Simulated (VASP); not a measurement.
# MgH2N2 (C2/m) in VASP: further runs

Runs on MgH2N2. Level: r2SCAN. Tasks: single point.

Everything below comes from runs of VASP 6.6.1. Logs are shortened: lines on timing, memory, paths and dates and some standing lists are left out, and cuts for length are marked.

**1. The cell of the first run**

The structure is monoclinic, space group C2/m (No. 12). Conventional cell: a = 5.470 Å, b = 3.158 Å, c = 4.794 Å, α = 90.00°, β = 90.00°, γ = 90.00°. Within 2.9 Å of Mg (site symmetry 2/m) lie 6 N at 2.10 Å and 6 H at 2.65 to 2.81 Å. Within 1.3 Å of N (site symmetry m) lie 1 H at 0.96 Å. H (site symmetry m) has 1 N at 0.96 Å within 1.3 Å.

**2. Single point, r2SCAN**

Contents of POSCAR:

```
MgH2N2
1.0
    3.1579130000      0.0000000000      0.0000000000
   -1.5789560000      2.7348350000      0.0000000000
    0.0000000000      0.0000000000      4.7940490000
Mg N H
1 2 2
Direct
    0.0000000000      0.0000000000      0.0000000000
    0.3333000000      0.6667000000      0.7813000000
    0.6667000000      0.3333000000      0.2187000000
    0.3616000000      0.6384000000      0.5839000000
    0.6384000000      0.3616000000      0.4161000000
```

Contents of INCAR.step1:

```
PREC = Accurate
ENCUT = 660
ISMEAR = 1
SIGMA = 0.005
LREAL = F
LASPH = T
NELM = 120
NBANDS = 15
GGA = PE
ALGO = Normal
EDIFF = 1E-5
LWAVE = T
LCHARG = F
GGA_COMPAT = F
```

Contents of INCAR.step2:

```
PREC = Accurate
ENCUT = 660
EDIFF = 1E-6
ISMEAR = 1
SIGMA = 0.005
LREAL = F
LASPH = T
NELM = 120
ALGO = Normal
ISIF = 2
LWAVE = F
LCHARG = F
METAGGA = R2SCAN
LMIXTAU = T
NBANDS = 15
ISTART = 1
GGA_COMPAT = F
```

Contents of KPOINTS:

```
regular mesh
0
Gamma
  7 7 4
```

Potentials or basis: VASP PAW PBE potentials, release 64 (Mg, N, H).

Started as:

```bash
$ cat potpaw_PBE.64/Mg/POTCAR potpaw_PBE.64/N/POTCAR potpaw_PBE.64/H/POTCAR > POTCAR
$ cp INCAR.step1 INCAR
$ mpirun -np 1 vasp_std > vasp.out
$ cp INCAR.step2 INCAR
$ mpirun -np 1 vasp_std > vasp.out
```

OUTCAR:

```text
PREC = Accurate
   ENCUT = 660
   EDIFF = 1E-6
   ISMEAR = 1
   LREAL = F
   LASPH = T
   NELM = 120
   ISIF = 2
   METAGGA = R2SCAN
   ISTART = 1

 ion  position               nearest neighbor table
   1  0.000  0.000  0.000-   2 2.10   3 2.10   3 2.10   2 2.10   3 2.10   2 2.10
   2  0.333  0.667  0.781-   4 0.96   1 2.10   1 2.10   1 2.10
   3  0.667  0.333  0.219-   5 0.96   1 2.10   1 2.10   1 2.10
   4  0.362  0.638  0.584-   2 0.96
   5  0.638  0.362  0.416-   3 0.96

  LATTYP: Found a hexagonal cell.
 ALAT       =     3.1579130000
 C/A-ratio  =     1.5181067369

  Lattice vectors:

 A1 = (   3.1579130000,   0.0000000000,   0.0000000000)
 A2 = (  -1.5789560000,   2.7348350000,   0.0000000000)
 A3 = (   0.0000000000,   0.0000000000,   4.7940490000)

Analysis of symmetry for initial positions (statically):
=====================================================================
 Subroutine PRICEL returns:
 Original cell was already a primitive cell.

 Routine SETGRP: Setting up the symmetry group for a
 hexagonal supercell.

 Subroutine GETGRP returns: Found  4 space group operations
 (whereof  4 operations were pure point group operations)
 out of a pool of 24 trial point group operations.

The static configuration has the point symmetry C_2h.

Analysis of symmetry for dynamics (positions and initial velocities):
=====================================================================
 Subroutine PRICEL returns:
 Original cell was already a primitive cell.

 Routine SETGRP: Setting up the symmetry group for a
 hexagonal supercell.

 Subroutine GETGRP returns: Found  4 space group operations
 (whereof  4 operations were pure point group operations)
 out of a pool of 24 trial point group operations.

The dynamic configuration has the point symmetry C_2h.

 Subroutine INISYM returns: Found  4 space group operations
 (whereof  4 operations are pure point group operations),
 and found     1 'primitive' translations

----------------------------------------------------------------------------------------

                                     Primitive cell

  volume of cell :      41.4032

  direct lattice vectors                    reciprocal lattice vectors
     3.157913000  0.000000000  0.000000000     0.316664835  0.182826328  0.000000000
    -1.578956000  2.734835000  0.000000000     0.000000000  0.365652772  0.000000000
     0.000000000  0.000000000  4.794049000     0.000000000  0.000000000  0.208591944

  length of vectors
     3.157913000  3.157914585  4.794049000     0.365652956  0.365652772  0.208591944

  position of ions in fractional coordinates (direct lattice)
     0.000000000  0.000000000  0.000000000
     0.333300000  0.666700000  0.781300000
     0.666700000  0.333300000  0.218700000
     0.361600000  0.638400000  0.583900000
     0.638400000  0.361600000  0.416100000

  ion indices of the primitive-cell ions
   primitive index   ion index
                 1           1
                 2           2
                 3           3
                 4           4
                 5           5

----------------------------------------------------------------------------------------

 KPOINTS: regular mesh

Automatic generation of k-mesh.
 Grid dimensions read from file:
 generate k-points for:    7    7    4

 Generating k-lattice:

  Cartesian coordinates                     Fractional coordinates (reciprocal lattice)
     0.045237834  0.026118047  0.000000000     0.142857143  0.000000000  0.000000000
     0.000000000  0.052236110  0.000000000     0.000000000  0.142857143  0.000000000
     0.000000000  0.000000000  0.052147986     0.000000000  0.000000000  0.250000000

  Length of vectors
     0.052236137  0.052236110  0.052147986

  Shift w.r.t. Gamma in fractional coordinates (k-lattice)
     0.000000000  0.000000000  0.000000000

 Subroutine IBZKPT returns following result:
 ===========================================

 Found     60 irreducible k-points:

 Following reciprocal coordinates:
            Coordinates               Weight
  0.000000  0.000000  0.000000      1.000000
  0.142857  0.000000  0.000000      4.000000
 -0.142857  0.142857  0.000000      2.000000
  0.285714 -0.000000  0.000000      4.000000
 -0.285714  0.285714  0.000000      2.000000
  0.428571 -0.000000  0.000000      4.000000
[... 16 lines left out ...]
  0.000000  0.285714  0.250000      4.000000
 -0.285714  0.285714  0.250000      2.000000
 [... further k-points ...]
   k-points           NKPTS =     60   k-points in BZ     NKDIM =     60   number of bands    NBANDS=     15
   number of dos      NEDOS =    301   number of ions     NIONS =      5
   total plane-waves  NPLWV =  31360
   dimension x,y,z NGX =    28 NGY =   28 NGZ =   40
   dimension x,y,z NGXF=    56 NGYF=   56 NGZF=   80
   ions per type =               1   2   2
   NGX,Y,Z   is equivalent  to a cutoff of  14.74, 14.74, 13.87 a.u.
   NGXF,Y,Z  is equivalent  to a cutoff of  29.48, 29.48, 27.74 a.u.
 SYSTEM =  unknown system
   PREC   = accura    normal or accurate (medium, high low for compatibility)
   ISTART =      1    job   : 0-new  1-cont  2-samecut
   ICHARG =      0    charge: 1-file 2-atom 10-const
   ISPIN  =      1    spin polarized calculation?
   LNONCOLLINEAR =      F non collinear calculations
   LSORBIT =      F    spin-orbit coupling
   LASPH  =      T    aspherical Exc in radial PAW
   ENCUT  =  660.0 eV  48.51 Ry    6.96 a.u.   6.61  6.61 10.04*2*pi/ulx,y,z
   NELM   =    120;   NELMIN=  2; NELMDL=  0     # of ELM steps
   EDIFF  = 0.1E-05   stopping-criterion for ELM
   LREAL  =      F    real-space projection
   EDIFFG = 0.1E-04   stopping-criterion for IOM
   NSW    =      0    number of steps for IOM
   IBRION =     -1    ionic relax: 0-MD 1-quasi-New 2-CG
   NFREE  =      0    steps in history (QN), initial steepest desc. (CG)
   ISIF   =      2    stress and relaxation
   ISYM   =      2    0-nonsym 1-usesym 2-fastsym
   POTIM  = 0.5000    time-step for ionic-motion
   TEBEG  =    0.0;   TEEND  =   0.0 temperature during run
   PSTRESS=    0.0 pullay stress
   NELECT =      14.0000    total number of electrons
   NUPDOWN=      -1.0000    fix difference up-down
   EMIN   =  10.00;   EMAX   =-10.00  energy-range for DOS
   EFERMI =   0.00;   METHOD = LEGACY
   ISMEAR =     1;   SIGMA  =   0.01  broadening in eV -4-tet -1-fermi 0-gaus
   EFERMI_NEDOS =   21; number of points for ismear=-14 and -15
   IALGO  =     38    algorithm
   IMIX   =      4    mixing-type and parameters
     AMIX     =   0.40;   BMIX     =  1.00
     AMIX_MAG =   1.60;   BMIX_MAG =  1.00
  volume/ion in A,a.u.               =       8.28        55.88
  Fermi-wavevector in a.u.,A,eV,Ry     =   1.140529  2.155287 17.698539  1.300806
  Thomas-Fermi vector in A             =   2.277231
   LORBIT       =      0    0 simple, 1 ext, 2 COOP (PROOUT), +10 PAW based schemes
   METAGGA = R2SCAN    functional components
   LHFCALC =     F    Hartree Fock is set to
   AEXX    =    0.0000 exact exchange contribution
   IVDW    =     0    specifies the selected vdW correction
   LEPSILON=     F    determine dielectric tensor
   LRPA    =     F    only Hartree local field effects (RPA)
 non-spin polarized calculation
 Methfessel and Paxton  Order N= 1 SIGMA  =   0.01
  energy-cutoff  :      660.00
  volume of cell :       41.40
 maximum number of plane-waves:      1628
   NGX = 13   NGY = 13   NGZ = 21

 number of electron      14.0000002 magnetization

 Free energy of the ion-electron system (eV)
  ---------------------------------------------------
  ext. energy  EPLUGINS =         0.00000000
  ---------------------------------------------------
  free energy    TOTEN  =       -27.89625381 eV

  energy without entropy =      -27.89623401  energy(sigma->0) =      -27.89624721

 E-fermi :   0.8137     XC(G=0): -10.3094

 val. band max:        0.8121513318   @ k =   0.2857   0.1429   0.5000
 cond. band min:       0.8267940111   @ k =   0.4286   0.1429   0.2500
 fundamental gap:      0.0146426793
 Fermi energy:         0.8137227756

 k-point     1 :       0.0000    0.0000    0.0000
  band No.  band energies     occupation
      1     -15.5450      2.00000
      2     -13.6574      2.00000
      3      -6.0579      2.00000
      4      -1.4734      2.00000
      5       0.7493      2.00000
      6       0.8395     -0.00000
      7       1.7129      0.00000
      8       1.7498      0.00000
      9       7.4644      0.00000
     10       9.5548      0.00000
     11      14.4462      0.00000
     12      16.5250      0.00000
     13      17.5420      0.00000
     14      17.6120      0.00000
     15      18.5650      0.00000

 k-point     2 :       0.1429    0.0000    0.0000
  band No.  band energies     occupation
      1     -15.3704      2.00000
      2     -13.6222      2.00000
      3      -5.8427      2.00000
      4      -1.6348      2.00000
      5       0.1338      2.00000
      6       0.6089      2.00000
      7       0.9817      0.00000
      8       1.6710      0.00000
      9       8.2120      0.00000
     10      10.3166      0.00000
     11      13.8733      0.00000
     12      15.7114      0.00000
     13      17.0197      0.00000
     14      17.5713      0.00000
     15      18.2440      0.00000

 k-point     3 :      -0.1429    0.1429    0.0000
  band No.  band energies     occupation
      1     -15.3625      2.00000
      2     -13.6315      2.00000
      3      -5.8286      2.00000
      4      -1.6656      2.00000
      5       0.0733      2.00000
      6       0.6541      2.00000
      7       1.0137      0.00000
      8       1.6533      0.00000
      9       8.2294      0.00000
     10      10.3267      0.00000
     11      13.9915      0.00000
     12      15.6497      0.00000
     13      16.9940      0.00000
     14      17.7962      0.00000
     15      18.1777      0.00000

 k-point     4 :       0.2857   -0.0000    0.0000
  band No.  band energies     occupation
      1     -14.9189      2.00000
      2     -13.5772      2.00000
      3      -5.2562      2.00000
      4      -2.1778      2.00000
      5      -1.1072      2.00000
      6      -0.2348      2.00000
      7       0.2689      2.00000
      8       1.4928      0.00000
      9       9.4403      0.00000
     10      11.1135      0.00000
     11      12.7672      0.00000
     12      14.9271      0.00000
     13      15.8025      0.00000
     14      17.0028      0.00000
     15      17.8898      0.00000
[... 307 lines left out ...]
 k-point    22 :       0.2857   -0.0000    0.2500
  band No.  band energies     occupation
      1     -14.7766      2.00000
      2     -13.7671      2.00000
      3      -5.1461      2.00000
      4      -2.5228      2.00000
      5      -0.7102      2.00000
      6      -0.2663      2.00000
      7       0.3690      2.00000
      8       1.3673      0.00000
      9       9.7037      0.00000
     10      11.7822      0.00000
     11      12.3827      0.00000
     12      13.8770      0.00000
     13      15.4383      0.00000
     14      16.9008      0.00000
     15      17.9072      0.00000

 k-point    23 :       0.0000    0.2857    0.2500
  band No.  band energies     occupation
      1     -14.7380      2.00000
      2     -13.8251      2.00000
      3      -4.8449      2.00000
      4      -2.9835      2.00000
      5      -0.9511      2.00000
      6       0.1808      2.00000
      7       0.4176      2.00000
      8       1.3242      0.00000
      9       9.2173      0.00000
     10      11.4944      0.00000
     11      13.1796      0.00000
     12      14.7460      0.00000
     13      15.4446      0.00000
     14      16.4011      0.00000
     15      17.8393      0.00000

 k-point    24 :      -0.2857    0.2857    0.2500
  band No.  band energies     occupation
      1     -14.7028      2.00000
      2     -13.8558      2.00000
      3      -4.8431      2.00000
      4      -3.0048      2.00000
      5      -1.0702      2.00000
      6       0.2504      2.00000
      7       0.3836      2.00000
      8       1.3760      0.00000
      9       9.8281      0.00000
     10      11.3873      0.00000
     11      12.6462      0.00000
     12      13.8948      0.00000
     13      15.7536      0.00000
     14      16.8155      0.00000
     15      17.8717      0.00000

 [... further k-points ...]

------------------------ aborting loop because EDIFF is reached ----------------------------------------

  FORCE on cell =-STRESS in cart. coord.  units (eV):
  Direction    XX          YY          ZZ          XY          YZ          ZX
  --------------------------------------------------------------------------------------
  -------------------------------------------------------------------------------------
  Total        0.7955008      0.9056847      9.3875314      0.0954211      0.5991763     -1.0378665
  in kB       30.7834597     35.0472417    363.2689048      3.6925069     23.1862993    -40.1622772
  external PRESSURE =     143.0332021 kB  Pullay stress =       0.0000000 kB

 VOLUME and BASIS-vectors are now :
 -----------------------------------------------------------------------------
  energy-cutoff  :      660.00
  volume of cell :       41.40
      direct lattice vectors                 reciprocal lattice vectors
     3.157913000  0.000000000  0.000000000     0.316664835  0.182826328  0.000000000
    -1.578956000  2.734835000  0.000000000     0.000000000  0.365652772  0.000000000
     0.000000000  0.000000000  4.794049000     0.000000000  0.000000000  0.208591944

 POSITION                                       TOTAL-FORCE (eV/Angst)
 -----------------------------------------------------------------------------------
      0.00000      0.00000      0.00000        -0.000000      0.000000      0.000000
     -0.00016      1.82331      3.74559        -0.376045      0.217110      2.174339
      1.57911      0.91152      1.04846         0.376045     -0.217110     -2.174339
      0.13390      1.74592      2.79925         0.219628     -0.126803     -3.245414
      1.44506      0.98892      1.99480        -0.219628      0.126803      3.245414
 -----------------------------------------------------------------------------------
    total drift:                                0.000000      0.000000      0.000000

  FREE ENERGIE OF THE ION-ELECTRON SYSTEM (eV)
  ---------------------------------------------------
  free  energy   TOTEN  =       -27.8962538079 eV

  energy  without entropy=      -27.8962340142  energy(sigma->0) =      -27.89624721
```

Run time: 2.7 min. Hardware: 1 thread of Intel Xeon (Emerald Rapids), shared host; peak memory 0.21 GiB.

What came out:

```
Free energy            : -27.8963 eV
Pressure               : 14.3 GPa
Largest force          : 3.255 eV/Å
Band gap on the k mesh : zero (bands 7 and 8 overlap by 1.66 eV)
```

Forces on the atoms (eV/Å):
```
Mg   0.000  0.000  0.000
N   -0.376  0.217  2.174
N    0.376 -0.217 -2.174
H    0.220 -0.127 -3.245
H   -0.220  0.127  3.245
```

Caveat: the stress differs along the axes, from 3 to 36 GPa; the PAW data sets were made with another functional, which shifts forces and pressure a little.

**3. Single point, r2SCAN**

POSCAR is that of step 2.

Contents of INCAR.step1:

```
SYSTEM = MgH2N2
PREC = Accurate
ENCUT = 660
ISMEAR = -1
SIGMA = 0.0667
LREAL = .FALSE.
LASPH = .TRUE.
NELM = 120
NBANDS = 15
GGA = PE
ALGO = Normal
EDIFF = 1E-5
LWAVE = .TRUE.
LCHARG = .FALSE.
GGA_COMPAT = .FALSE.
```

Contents of INCAR.step2:

```
SYSTEM = MgH2N2
PREC = Accurate
ENCUT = 660
EDIFF = 1E-6
ISMEAR = -1
SIGMA = 0.0667
LREAL = .FALSE.
LASPH = .TRUE.
NELM = 120
ALGO = Normal
ISIF = 2
LWAVE = .FALSE.
LCHARG = .FALSE.
METAGGA = R2SCAN
LMIXTAU = .TRUE.
NBANDS = 15
ISTART = 1
GGA_COMPAT = .FALSE.
```

Contents of KPOINTS:

```
Automatic mesh
0
G
  7 7 4
  0 0 0
```

Potentials or basis: VASP PAW PBE potentials, release 64 (Mg, N, H).

Started as:

```bash
$ cat potpaw_PBE.64/Mg/POTCAR potpaw_PBE.64/N/POTCAR potpaw_PBE.64/H/POTCAR > POTCAR
$ cp INCAR.step1 INCAR
$ mpirun -np 1 vasp_std > vasp.out
$ cp INCAR.step2 INCAR
$ mpirun -np 1 vasp_std > vasp.out
```

It took 2.3 min on 1 thread of Intel Xeon (Emerald Rapids), shared host; peak memory 0.21 GiB.

Results (log left out):

| Quantity | Value |
| --- | --- |
| Free energy | -27.9194 eV |
| Pressure | 14.4 GPa |
| Largest force | 3.255 eV/Å |
| Band gap on the k mesh | zero (bands 7 and 8 overlap by 1.66 eV) |

Forces in eV/Å, atoms in the order of the input:
```
Mg   0.000  0.000  0.000
N   -0.381  0.220  2.161
N    0.381 -0.220 -2.161
H    0.222 -0.128 -3.245
H   -0.222  0.128  3.245
```

Stress tensor (GPa, compression positive):
```
 3.10  0.27 -3.90
 0.27  3.41  2.25
-3.90  2.25 36.74
```

Levels at points of the mesh, in eV from the Fermi level:
| k point | band 4 | band 5 | band 6 | band 7 | band 8 | band 9 | band 10 | band 11 |
| --- | --- | --- | --- | --- | --- | --- | --- | --- |
| (0.00, 0.00, 0.00) | -2.25 | -0.03 | 0.06 | 0.94 | 0.97 | 6.69 | 8.78 | 13.67 |
| (0.00, 0.00, 0.50) | -3.67 | 0.18 | 0.20 | 0.72 | 0.79 | 7.70 | 10.07 | 11.85 |

Caveat: the stress differs along the axes, from 3 to 37 GPa; the PAW data sets were made with another functional, which shifts forces and pressure a little.

The gap in the log of VASP goes by the Fermi energy; the results here count the filled bands.